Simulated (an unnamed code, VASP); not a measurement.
# W in VASP and in the unnamed code

```
CELL_PARAMETERS angstrom
-1.58240 1.58240 1.58240
1.58240 -1.58240 1.58240
1.58240 1.58240 -1.58240
ATOMIC_POSITIONS crystal
W 0.00000 0.00000 0.00000
```

Alike in both runs: task single point; functional PBE; k mesh 8 × 8 × 8; occupations gaussian, width 0.1 eV; collinear spin.

```csv
,VASP,unnamed code
version,VASP 6.6.1,unnamed code
potentials or method,"VASP PAW PBE potentials, release 64 (W_sv)","scalar-relativistic, plane waves, PAW"
plane-wave cutoff (eV),500,420
valence electrons in the cell,14,14
```

The unnamed code gave:

| Item | Value |
| --- | --- |
| gap on the k mesh at the Fermi level (eV) | none |
| pressure (GPa) | 6.0 |
| net moment per atom (μB) | 0.00 |

Question: Which values does VASP return?

Answer: gap on the k mesh at the Fermi level (eV): none; pressure (GPa): 6.6; net moment per atom (μB): 0.00.

A gap of «none» marks a metal or a gap that the smearing closes. The unnamed code's warnings: filled band counts differ across k points, seeded moment not kept.

Neither program's run includes spin-orbit coupling.

Time and hardware:

|  | VASP | unnamed code |
| --- | --- | --- |
| wall time | not given | 2.3 s |
| run on | 1 core | 1 thread |
| processor | Intel Xeon 8259CL | Arm Neoverse N1 |
| launch command | `mpirun -np 1 vasp_std > vasp.out` | `dft run input.yaml --threads 1 --pin off --max-ram 3072MiB --backend cpu --events-out ev --progress --plain --runs-dir out` |

Each time is that of a single run on a shared host, so it is rough. A time includes anything else that the run computed. The unnamed code was a development build.
